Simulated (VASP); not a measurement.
Input of a VASP 6.6.1 run:

File INCAR:

```
ALGO = Normal
EDIFF = 1E-6
EDIFFG = -0.01
ENCUT = 600
GGA = PE
IBRION = 2
ISIF = 3
ISMEAR = 0
IVDW = 12
LASPH = True
LCHARG = False
LREAL = False
LWAVE = False
NELM = 100
NSW = 100
PREC = Accurate
SIGMA = 0.02
```

The input KPOINTS:

```
k-points
0
Gamma
  6 6 2
```

The input POSCAR:

```
SrCdCl4
1.0
    4.1191382916      0.0000000000      0.0000000000
   -2.0595691458      3.5672784022      0.0000000000
    0.0000000000      0.0000000000     11.4052895805
Sr Cd Cl
1 1 4
Direct
    0.0000000000      0.0000000000      0.0000000000
    0.0000000000      0.0000000000      0.5000000000
    0.3333333333      0.6666666667      0.8634813194
    0.6666666667      0.3333333333      0.1365186806
    0.3333333333      0.6666666667      0.3852661713
    0.6666666667      0.3333333333      0.6147338287
```

Potentials or basis: VASP PAW PBE potentials, release 64 (Sr_sv, Cd, Cl).

The run is started by

```console
$ cat potpaw_PBE.64/Sr_sv/POTCAR potpaw_PBE.64/Cd/POTCAR potpaw_PBE.64/Cl/POTCAR > POTCAR
$ mpirun -np 1 vasp_std > vasp.out
```

(1) Estimate the relaxed volume.

(2) Estimate the band gap on the k mesh.

Results:

(1) 28.05 Å³/atom.

(2) 3.36 eV.

Run time: the PBE+D3(BJ) cell relaxation behind this (6 atoms in its input) took 13 min of wall time on one MPI rank of AMD EPYC 7571. The host was shared with other jobs.
